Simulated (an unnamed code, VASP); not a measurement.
**ZrSi2 in VASP and in the unnamed code**

INCAR

```
SYSTEM = ZrSi2
PREC = Accurate ; ENCUT = 520
EDIFF = 1E-6 ; ISMEAR = -4
SIGMA = 0.1 ; LREAL = Auto
LASPH = .True. ; NELM = 80
ALGO = Fast ; ISIF = 2
LWAVE = .False. ; LCHARG = .True.
LDIPOL = .True. ; IDIPOL = 3
DIPOL = 0.5 0.5 0.498 ; GGA = PS
LELF = .True. ; LVHAR = .True.
LVACPOTAV = .True. ; NBANDS = 98
```

Contents of KPOINTS:

```
regular mesh
0
Gamma
  10 5 1
  0 0 0
```

POSCAR

```
ZrSi2
1.0
    3.6567655750      0.0000000000      0.0000000000
    0.0000000000      7.5110806109      0.0000000000
    0.0000000000      0.0000000000     28.5530348299
Si Zr
16 8
Direct
    0.2500000000      0.8387151255      0.2626691014
    0.7500000000      0.0416371108      0.2761342744
    0.2500000000      0.4098283306      0.3005661193
    0.7500000000      0.3508761420      0.3630106670
    0.2500000000      0.7190673618      0.3874425119
    0.7500000000      0.9219893471      0.4009076849
    0.2500000000      0.2901805669      0.4253395298
    0.7500000000      0.2312283783      0.4877840775
    0.2500000000      0.5994195981      0.5122159225
    0.7500000000      0.8023415834      0.5256810955
    0.2500000000      0.1705328032      0.5501129404
    0.7500000000      0.1115806146      0.6125574881
    0.2500000000      0.4797718344      0.6369893330
    0.7500000000      0.6826938197      0.6504545060
    0.2500000000      0.0508850395      0.6748863509
    0.7500000000      0.9919328509      0.7373308986
    0.7500000000      0.6834466441      0.3187224463
    0.2500000000      0.0772578285      0.3448543399
    0.7500000000      0.5637988804      0.4434958569
    0.2500000000      0.9576100648      0.4696277505
    0.7500000000      0.4441511167      0.5682692674
    0.2500000000      0.8379623011      0.5944011610
    0.7500000000      0.3245033530      0.6930426780
    0.2500000000      0.7183145374      0.7191745716
```

Input for the unnamed code:

```yaml
crystal:
  lattice:
    - [3.656765575, 0.0, 0.0]
    - [0.0, 7.5110806109, 0.0]
    - [0.0, 0.0, 28.5530348299]
  atoms:
    - { symbol: Si, position: [0.25, 0.8387151255, 0.2626691014] }
    - { symbol: Si, position: [0.75, 0.0416371108, 0.2761342744] }
    - { symbol: Si, position: [0.25, 0.4098283306, 0.3005661193] }
    - { symbol: Zr, position: [0.75, 0.6834466441, 0.3187224463] }
    - { symbol: Zr, position: [0.25, 0.0772578285, 0.3448543399] }
    - { symbol: Si, position: [0.75, 0.350876142, 0.363010667] }
    - { symbol: Si, position: [0.25, 0.7190673618, 0.3874425119] }
    - { symbol: Si, position: [0.75, 0.9219893471, 0.4009076849] }
    - { symbol: Si, position: [0.25, 0.2901805669, 0.4253395298] }
    - { symbol: Zr, position: [0.75, 0.5637988804, 0.4434958569] }
    - { symbol: Zr, position: [0.25, 0.9576100648, 0.4696277505] }
    - { symbol: Si, position: [0.75, 0.2312283783, 0.4877840775] }
    - { symbol: Si, position: [0.25, 0.5994195981, 0.5122159225] }
    - { symbol: Si, position: [0.75, 0.8023415834, 0.5256810955] }
    - { symbol: Si, position: [0.25, 0.1705328032, 0.5501129404] }
    - { symbol: Zr, position: [0.75, 0.4441511167, 0.5682692674] }
    - { symbol: Zr, position: [0.25, 0.8379623011, 0.594401161] }
    - { symbol: Si, position: [0.75, 0.1115806146, 0.6125574881] }
    - { symbol: Si, position: [0.25, 0.4797718344, 0.636989333] }
    - { symbol: Si, position: [0.75, 0.6826938197, 0.650454506] }
    - { symbol: Si, position: [0.25, 0.0508850395, 0.6748863509] }
    - { symbol: Zr, position: [0.75, 0.324503353, 0.693042678] }
    - { symbol: Zr, position: [0.25, 0.7183145374, 0.7191745716] }
    - { symbol: Si, position: [0.75, 0.9919328509, 0.7373308986] }
basis:
  ecutwfc: 420
  xc_grid: 2
kpoints:
  mp_grid: { grid: [10, 5, 1] }
hamiltonian:
  xc: pbesol
scf:
  occupations: { method: tetrahedron_uncorrected }
  eigensolver: { kind: davidson }
output:
  forces: true
  eigenvalues: true
  stress: true
efield:
  axis: 3
  dipole_correction: true
  ramp_width: 0.04
```

Alike in both runs: task single point; functional PBEsol; k mesh 10 × 5 × 1; no spin polarisation.

```csv
,VASP,unnamed code
version,VASP 6.6.1,unnamed code
potentials or method,"VASP PAW PBE potentials, release 64 (Si, Zr_sv)","scalar-relativistic, plane waves, PAW"
plane-wave cutoff (eV),520,420
occupations,tetrahedron,tetrahedron-uncorrected
valence electrons in the cell,160,160
```

```csv
,VASP,unnamed code,unnamed code less VASP
gap on the k mesh at the Fermi level (eV),none,none,-
rms of the force components (eV/Å),0.332,0.333,+0.0012
```

VASP's potentials were made for PBE, not for PBEsol. A gap of «none» marks a metal or a gap that the smearing closes. The unnamed code's warnings: band table not solved further.

Run times:

|  | VASP | unnamed code |
| --- | --- | --- |
| wall time | not given | 273 s |
| run on | 1 core | 2 threads |
| processor | virtual AMD Turin | Arm Neoverse V1 |
| launch command | `mpirun -np 1 vasp_std > vasp.out` | `dft run input.yaml --threads 2 --pin off --max-ram 5120MiB --backend cpu --events-out ev --progress --plain --runs-dir out` |

Each run was timed once on a host shared with other jobs, which can slow it. A run may also have computed things that aren't shown. The unnamed code was a development build.
